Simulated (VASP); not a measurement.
# TaN (P-6m2) in VASP: further runs

Runs on TaN. Level: LDA+U. Tasks: single point.

All numbers are computed with VASP 6.6.1; they aren't measurements. Logs are shortened: lines on timing, memory, paths and dates and some standing lists are left out, and cuts for length are marked.

## (1) The cell of the first run

The structure is hexagonal, space group P-6m2 (No. 187). The conventional cell has a = 2.938 Å, b = 2.938 Å, c = 2.883 Å, α = 90.00°, β = 90.00°, γ = 120.00°. Ta (site symmetry -6m2) has 6 N at 2.23 Å and 8 Ta at 2.88 to 2.94 Å within 3.0 Å. Within 3.0 Å of N (site symmetry -6m2) lie 6 Ta at 2.23 Å and 8 N at 2.88 to 2.94 Å.

## (2) Single point, LDA+U, collinear spin

INCAR reads:

```
SYSTEM = TaN
  ALGO = Normal
  EDIFF = 1E-6
  ENCUT = 600
  GGA = CA
  GGA_COMPAT = .False.
  ISIF = 2
  ISMEAR = 0
  ISPIN = 2
  LASPH = .True.
  LCHARG = .False.
  LDAU = .True.
  LDAUJ = 0 0
  LDAUL = 2 -1
  LDAUPRINT = 1
  LDAUTYPE = 2
  LDAUU = 7 0
  LMAXMIX = 4
  LORBIT = 11
  LREAL = .False.
  LWAVE = .False.
  MAGMOM = 0.8 -0.02
  NBANDS = 19
  NELM = 200
  NUPDOWN = 1.5
  PREC = Accurate
  SIGMA = 0.05
```

KPOINTS reads:

```
k-points
0
Gamma
  7 7 7
  0 0 0
```

POSCAR reads:

```
TaN
1.0
    2.9380011100      0.0000000000      0.0000000000
   -1.4690005500      2.5443836000      0.0000000000
    0.0000000000      0.0000000000      2.8830022100
Ta N
1 1
Direct
    0.3333333333      0.6666666667      0.5000000000
    0.0000000000      0.0000000000      0.0000000000
```

Potentials or basis: VASP PAW LDA potentials, release 64 (Ta_pv, N).

On the command line:

```bash
$ cat potpaw_LDA.64/Ta_pv/POTCAR potpaw_LDA.64/N/POTCAR > POTCAR
$ mpirun -np 1 vasp_std > vasp.out
```

OUTCAR:

```text
SYSTEM = TaN
   EDIFF = 1E-6
   ENCUT = 600
   GGA = CA
   ISIF = 2
   ISMEAR = 0
   ISPIN = 2
   LASPH = .True.
   LORBIT = 11
   LREAL = .False.
   NELM = 200
   NUPDOWN = 1.5
   PREC = Accurate

 ion  position               nearest neighbor table
   1  0.333  0.667  0.500-   2 2.23   2 2.23   2 2.23   2 2.23   2 2.23   2 2.23
   2  0.000  0.000  0.000-   1 2.23   1 2.23   1 2.23   1 2.23   1 2.23   1 2.23

  LATTYP: Found a hexagonal cell.
 ALAT       =     2.9380011100
 C/A-ratio  =     0.9812801636

  Lattice vectors:

 A1 = (   2.9380011100,   0.0000000000,   0.0000000000)
 A2 = (  -1.4690005500,   2.5443836000,   0.0000000000)
 A3 = (   0.0000000000,   0.0000000000,   2.8830022100)

Analysis of symmetry for initial positions (statically):
=====================================================================
 Subroutine PRICEL returns:
 Original cell was already a primitive cell.

 Routine SETGRP: Setting up the symmetry group for a
 hexagonal supercell.

 Subroutine GETGRP returns: Found 12 space group operations
 (whereof 12 operations were pure point group operations)
 out of a pool of 24 trial point group operations.

The static configuration has the point symmetry D_3h.

Analysis of symmetry for dynamics (positions and initial velocities):
=====================================================================
 Subroutine PRICEL returns:
 Original cell was already a primitive cell.

 Routine SETGRP: Setting up the symmetry group for a
 hexagonal supercell.

 Subroutine GETGRP returns: Found 12 space group operations
 (whereof 12 operations were pure point group operations)
 out of a pool of 24 trial point group operations.

The dynamic configuration has the point symmetry D_3h.

Analysis of structural, dynamic, and magnetic symmetry:
=====================================================================
 Subroutine PRICEL returns:
 Original cell was already a primitive cell.

 Routine SETGRP: Setting up the symmetry group for a
 hexagonal supercell.

 Subroutine GETGRP returns: Found 12 space group operations
 (whereof 12 operations were pure point group operations)
 out of a pool of 24 trial point group operations.

The overall configuration has the point symmetry D_3h.

 Subroutine INISYM returns: Found 12 space group operations
 (whereof 12 operations are pure point group operations),
 and found     1 'primitive' translations

----------------------------------------------------------------------------------------

                                     Primitive cell

  volume of cell :      21.5516

  direct lattice vectors                    reciprocal lattice vectors
     2.938001110  0.000000000  0.000000000     0.340367468  0.196511249  0.000000000
    -1.469000550  2.544383600  0.000000000     0.000000000  0.393022499  0.000000000
     0.000000000  0.000000000  2.883002210     0.000000000  0.000000000  0.346860643

  length of vectors
     2.938001110  2.938001110  2.883002210     0.393022499  0.393022499  0.346860643

  position of ions in fractional coordinates (direct lattice)
     0.333333333  0.666666667  0.500000000
     0.000000000  0.000000000  0.000000000

  ion indices of the primitive-cell ions
   primitive index   ion index
                 1           1
                 2           2

----------------------------------------------------------------------------------------

 KPOINTS: k-points

Automatic generation of k-mesh.
 Grid dimensions read from file:
 generate k-points for:    7    7    7

 Generating k-lattice:

  Cartesian coordinates                     Fractional coordinates (reciprocal lattice)
     0.048623924  0.028073036  0.000000000     0.142857143  0.000000000  0.000000000
     0.000000000  0.056146071  0.000000000     0.000000000  0.142857143  0.000000000
     0.000000000  0.000000000  0.049551520     0.000000000  0.000000000  0.142857143

  Length of vectors
     0.056146071  0.056146071  0.049551520

  Shift w.r.t. Gamma in fractional coordinates (k-lattice)
     0.000000000  0.000000000  0.000000000

 Subroutine IBZKPT returns following result:
 ===========================================

 Found     32 irreducible k-points:

 Following reciprocal coordinates:
            Coordinates               Weight
  0.000000  0.000000  0.000000      1.000000
  0.142857  0.000000  0.000000      6.000000
  0.285714 -0.000000  0.000000      6.000000
  0.428571 -0.000000  0.000000      6.000000
  0.142857  0.142857  0.000000      6.000000
  0.285714  0.142857  0.000000     12.000000
[... 16 lines left out ...]
  0.428571  0.142857  0.285714     12.000000
  0.285714  0.285714  0.285714     12.000000
 [... further k-points ...]
   k-points           NKPTS =     32   k-points in BZ     NKDIM =     32   number of bands    NBANDS=     19
   number of dos      NEDOS =    301   number of ions     NIONS =      2
   total plane-waves  NPLWV =  13824
   dimension x,y,z NGX =    24 NGY =   24 NGZ =   24
   dimension x,y,z NGXF=    48 NGYF=   48 NGZF=   48
   ions per type =               1   1
   NGX,Y,Z   is equivalent  to a cutoff of  13.58, 13.58, 13.84 a.u.
   NGXF,Y,Z  is equivalent  to a cutoff of  27.16, 27.16, 27.68 a.u.
 SYSTEM =  TaN
   PREC   = accura    normal or accurate (medium, high low for compatibility)
   ISTART =      0    job   : 0-new  1-cont  2-samecut
   ICHARG =      2    charge: 1-file 2-atom 10-const
   ISPIN  =      2    spin polarized calculation?
   LNONCOLLINEAR =      F non collinear calculations
   LSORBIT =      F    spin-orbit coupling
   LASPH  =      T    aspherical Exc in radial PAW
   ENCUT  =  600.0 eV  44.10 Ry    6.64 a.u.   5.87  5.87  5.76*2*pi/ulx,y,z
   NELM   =    200;   NELMIN=  2; NELMDL= -5     # of ELM steps
   EDIFF  = 0.1E-05   stopping-criterion for ELM
   LREAL  =      F    real-space projection
   EDIFFG = 0.1E-04   stopping-criterion for IOM
   NSW    =      0    number of steps for IOM
   IBRION =     -1    ionic relax: 0-MD 1-quasi-New 2-CG
   NFREE  =      0    steps in history (QN), initial steepest desc. (CG)
   ISIF   =      2    stress and relaxation
   ISYM   =      2    0-nonsym 1-usesym 2-fastsym
   POTIM  = 0.5000    time-step for ionic-motion
   TEBEG  =    0.0;   TEEND  =   0.0 temperature during run
   PSTRESS=    0.0 pullay stress
   NELECT =      16.0000    total number of electrons
   NUPDOWN=       1.5000    fix difference up-down
   EMIN   =  10.00;   EMAX   =-10.00  energy-range for DOS
   EFERMI =   0.00;   METHOD = LEGACY
   ISMEAR =     0;   SIGMA  =   0.05  broadening in eV -4-tet -1-fermi 0-gaus
   EFERMI_NEDOS =   21; number of points for ismear=-14 and -15
   IALGO  =     38    algorithm
   IMIX   =      4    mixing-type and parameters
     AMIX     =   0.40;   BMIX     =  1.00
     AMIX_MAG =   1.60;   BMIX_MAG =  1.00
  volume/ion in A,a.u.               =      10.78        72.72
  Fermi-wavevector in a.u.,A,eV,Ry     =   1.482364  2.801263 29.897501  2.197404
  Thomas-Fermi vector in A             =   2.596160
   LORBIT       =     11    0 simple, 1 ext, 2 COOP (PROOUT), +10 PAW based schemes
 LDA+U is selected, type is set to LDAUTYPE =  2
   angular momentum for each species LDAUL =     2   -1
   U (eV)           for each species LDAUU =   7.0  0.0
   J (eV)           for each species LDAUJ =   0.0  0.0
   GGA     = CA    functional components
   LHFCALC =     F    Hartree Fock is set to
   AEXX    =    0.0000 exact exchange contribution
   IVDW    =     0    specifies the selected vdW correction
   LEPSILON=     F    determine dielectric tensor
   LRPA    =     F    only Hartree local field effects (RPA)
 spin polarized calculation
 Gauss-broadening in eV      SIGMA  =   0.05
  energy-cutoff  :      600.00
  volume of cell :       21.55
 maximum number of plane-waves:       729
 NGX is ok and might be reduce to    24

atom =   1  type =  1  l = 2

 onsite density matrix

spin component  1

  0.4491  0.0000 -0.0000  0.0000 -0.0000
  0.0000  0.2147 -0.0000  0.0000 -0.0000
 -0.0000 -0.0000  0.3727 -0.0000  0.0000
  0.0000  0.0000 -0.0000  0.2147 -0.0000
 -0.0000 -0.0000  0.0000 -0.0000  0.4491

spin component  2

  0.0961 -0.0000 -0.0000 -0.0000 -0.0000
 -0.0000  0.1489 -0.0000  0.0000 -0.0000
 -0.0000 -0.0000  0.1797 -0.0000  0.0000
 -0.0000  0.0000 -0.0000  0.1489 -0.0000
 -0.0000 -0.0000  0.0000 -0.0000  0.0961

 occupancies and eigenvectors

  o =  0.0961  v =  0.0000  0.0000  0.0000  0.0000  0.0000  0.7035 -0.0000  0.0000  0.0000  0.7107      0.0000  0.0000  0.0000  0.0000  0.0000  0.0000  0.0000  0.0000  0.0000  0.0000
  o =  0.0961  v =  0.0000  0.0000  0.0000  0.0000  0.0000 -0.7107 -0.0000 -0.0000  0.0000  0.7035      0.0000  0.0000  0.0000  0.0000  0.0000  0.0000  0.0000  0.0000  0.0000  0.0000
  o =  0.1489  v =  0.0000  0.0000  0.0000  0.0000  0.0000  0.0000  0.5330 -0.0000 -0.8461  0.0000      0.0000  0.0000  0.0000  0.0000  0.0000  0.0000  0.0000  0.0000  0.0000  0.0000
  o =  0.1489  v =  0.0000  0.0000  0.0000  0.0000  0.0000 -0.0000  0.8461 -0.0000  0.5330  0.0000      0.0000  0.0000  0.0000  0.0000  0.0000  0.0000  0.0000  0.0000  0.0000  0.0000
  o =  0.1797  v =  0.0000  0.0000  0.0000  0.0000  0.0000 -0.0000  0.0000  1.0000 -0.0000  0.0000      0.0000  0.0000  0.0000  0.0000  0.0000  0.0000  0.0000  0.0000  0.0000  0.0000
  o =  0.2147  v = -0.0000 -0.5330 -0.0000  0.8461 -0.0000  0.0000  0.0000  0.0000  0.0000  0.0000      0.0000  0.0000  0.0000  0.0000  0.0000  0.0000  0.0000  0.0000  0.0000  0.0000
  o =  0.2147  v =  0.0000 -0.8461 -0.0000 -0.5330 -0.0000  0.0000  0.0000  0.0000  0.0000  0.0000      0.0000  0.0000  0.0000  0.0000  0.0000  0.0000  0.0000  0.0000  0.0000  0.0000
  o =  0.3727  v =  0.0000 -0.0000  1.0000 -0.0000 -0.0000  0.0000  0.0000  0.0000  0.0000  0.0000      0.0000  0.0000  0.0000  0.0000  0.0000  0.0000  0.0000  0.0000  0.0000  0.0000
  o =  0.4491  v =  0.8571 -0.0000 -0.0000  0.0000  0.5152  0.0000  0.0000  0.0000  0.0000  0.0000      0.0000  0.0000  0.0000  0.0000  0.0000  0.0000  0.0000  0.0000  0.0000  0.0000
  o =  0.4491  v =  0.5152  0.0000 -0.0000 -0.0000 -0.8571  0.0000  0.0000  0.0000  0.0000  0.0000      0.0000  0.0000  0.0000  0.0000  0.0000  0.0000  0.0000  0.0000  0.0000  0.0000

 number of electron      16.0000002 magnetization       1.5001058

 Free energy of the ion-electron system (eV)
  ---------------------------------------------------
  ext. energy  EPLUGINS =         0.00000000
  ---------------------------------------------------
  free energy    TOTEN  =       -16.68828949 eV

  energy without entropy =      -16.68704583  energy(sigma->0) =      -16.68766766

 E-fermi :   7.8614     XC(G=0): -13.5389

 val. band max:       10.8288529535   @ k =   0.1429   0.0000   0.0000
 cond. band min:       7.9514063558   @ k =   0.4286   0.1429   0.0000
 fundamental gap:     -2.8774465977
 Fermi energy:        10.9072316830

 spin component 1

 k-point     1 :       0.0000    0.0000    0.0000
  band No.  band energies     occupation
      1     -27.0137      1.00000
      2     -26.8584      1.00000
      3     -26.8584      1.00000
      4      -9.0720      1.00000
      5       3.7684      1.00000
      6       3.7684      1.00000
[... 11 lines left out ...]
     18      26.4073      0.00000
     19      31.3608      0.00000
[... 485 lines left out ...]
 k-point    24 :       0.2857    0.2857    0.2857
  band No.  band energies     occupation
      1     -27.6190      1.00000
      2     -27.3542      1.00000
      3     -27.3511      1.00000
      4      -6.4445      1.00000
      5       1.3511      1.00000
      6       2.2784      1.00000
[... 11 lines left out ...]
     18      26.3387      0.00000
     19      31.3498      0.00000

 [... further k-points ...]

 spin component 2

 k-point     1 :       0.0000    0.0000    0.0000
  band No.  band energies     occupation
      1     -26.5927      1.00000
      2     -26.2068      1.00000
      3     -26.2068      1.00000
      4      -8.7796      1.00000
      5       4.9922      1.00000
      6       4.9922      1.00000
[... 11 lines left out ...]
     18      27.1712      0.00000
     19      31.9654      0.00000
[... 485 lines left out ...]
 k-point    24 :       0.2857    0.2857    0.2857
  band No.  band energies     occupation
      1     -26.9454      1.00000
      2     -26.9235      1.00000
      3     -26.6789      1.00000
      4      -6.1724      1.00000
      5       1.8697      1.00000
      6       2.9535      1.00000
[... 11 lines left out ...]
     18      27.1850      0.00000
     19      31.9084      0.00000

 [... further k-points ...]
[... 5 lines left out ...]
  --------------------------------------------------------------------------------------
  -------------------------------------------------------------------------------------
  Total        3.7928430      3.7928431      3.9396026      0.0000000      0.0000000      0.0000000
  in kB      281.9654755    281.9654760    292.8757925      0.0000006      0.0000000      0.0000000
  external PRESSURE =     285.6022480 kB  Pullay stress =       0.0000000 kB

 VOLUME and BASIS-vectors are now :
 -----------------------------------------------------------------------------
  energy-cutoff  :      600.00
  volume of cell :       21.55
      direct lattice vectors                 reciprocal lattice vectors
     2.938001110  0.000000000  0.000000000     0.340367468  0.196511249  0.000000000
    -1.469000550  2.544383600  0.000000000     0.000000000  0.393022499  0.000000000
     0.000000000  0.000000000  2.883002210     0.000000000  0.000000000  0.346860643

 POSITION                                       TOTAL-FORCE (eV/Angst)
 -----------------------------------------------------------------------------------
      0.00000      1.69626      1.44150         0.000000     -0.000000      0.000000
      0.00000      0.00000      0.00000        -0.000000      0.000000      0.000000
 -----------------------------------------------------------------------------------
    total drift:                               -0.000000      0.000000     -0.000000

  FREE ENERGIE OF THE ION-ELECTRON SYSTEM (eV)
  ---------------------------------------------------
  free  energy   TOTEN  =       -16.6882894911 eV

  energy  without entropy=      -16.6870458334  energy(sigma->0) =      -16.68766766

 total charge

# of ion       s       p       d       tot
------------------------------------------
    1        0.318   6.260   2.323   8.900
    2        1.217   2.530   0.000   3.747
--------------------------------------------------
tot          1.535   8.789   2.323  12.647

 magnetization (x)

# of ion       s       p       d       tot
------------------------------------------
    1        0.022   0.049   1.017   1.088
    2        0.002   0.031   0.000   0.033
--------------------------------------------------
tot          0.025   0.079   1.017   1.121
```

It took 23 s on 1 thread of Intel Xeon 8481C, shared host; peak memory 0.15 GiB.

What came out:

```
Free energy                                           : -16.6883 eV
Pressure                                              : 28.6 GPa
Net moment                                            : 1.50 μB per cell
Site moments                                          : Ta +1.09; N +0.03 μB
Valence electrons inside the program's atomic spheres : Ta 8.90; N 3.75
```

Stress tensor (GPa, compression positive):
```
28.20  0.00  0.00
 0.00 28.20  0.00
 0.00  0.00 29.29
```

Eigenvalues of the final occupation matrices:
```csv
site,spin,trace,eigenvalues
site 1 d,1,1.70,0.21 0.21 0.37 0.45 0.45
site 1 d,2,0.67,0.10 0.10 0.15 0.15 0.18
```

Caveat: the cell stands under pressure; spin-orbit coupling is left out, which moves the levels of the heavy elements; the total moment is fixed, so each spin has its own Fermi level and the state may be an excited one.

[end of part 1 of 2]
